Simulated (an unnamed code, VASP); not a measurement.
## SnPbO2: VASP beside the unnamed code

```
CELL_PARAMETERS angstrom
0.00007 3.96262 0.00199
-0.00987 0.00264 5.26234
7.84750 0.00023 -0.01604
ATOMIC_POSITIONS crystal
Sn 0.99995 0.21117 0.50023
Sn 0.99956 0.21062 0.00075
Pb 0.50021 0.76067 0.24955
Pb 0.50036 0.76171 0.74922
O 0.49998 0.01125 0.49994
O 0.50004 0.01051 0.00032
O 0.99994 0.00633 0.25005
O 0.99995 0.00774 0.74993
```

Change from the starting cell: cell x2, atoms moved at random (sigma 0.05 Å) and cell strained at random (1.5 %), then relaxed without symmetry.

Alike in both runs: functional PBE; k mesh 4 × 4 × 2; occupations gaussian, width 0.1 eV; no spin polarisation.

The unnamed code relaxed the structure, and its values are those at the end. VASP's run is a single point on that final structure, the one shown.

|  | VASP | unnamed code |
| --- | --- | --- |
| version | VASP 6.6.1 | unnamed code |
| potentials or method | VASP PAW PBE potentials, release 64 (Sn_d, Pb_d, O), cutoff 520 eV | scalar-relativistic, plane waves, PAW |
| valence electrons in the cell | 80 | 80 |

The unnamed code gave:

- gap on the k mesh at the Fermi level (eV): 1.09
- least direct gap on the mesh (eV): 2.05
- pressure (GPa): 0.0
- rms of the force components (eV/Å): 0.005

Q: What did VASP give for the same quantities?

A: gap on the k mesh at the Fermi level (eV): 1.10; least direct gap on the mesh (eV): 2.03; pressure (GPa): 0.1; rms of the force components (eV/Å): 0.020.

With one functional, cell and mesh, what is left measures potentials, basis and numerics.

Neither program's run includes spin-orbit coupling.

Run times:

|  | VASP | unnamed code |
| --- | --- | --- |
| wall time | not given | 84 s |
| run on | 1 core | 1 thread |
| processor | AMD EPYC 9R45 (Zen 5) | AMD EPYC 7R43 (Zen 3) |
| launch command | `mpirun -np 1 vasp_std > vasp.out` | `dft run input.yaml --threads 1 --pin off --max-ram 2560MiB --backend cpu --events-out ev --progress --plain --runs-dir out` |

Each time is that of a single run on a host shared with other jobs, which can slow it. The unnamed code's time covers its whole relaxation, of 6 steps. The unnamed code was a development build.
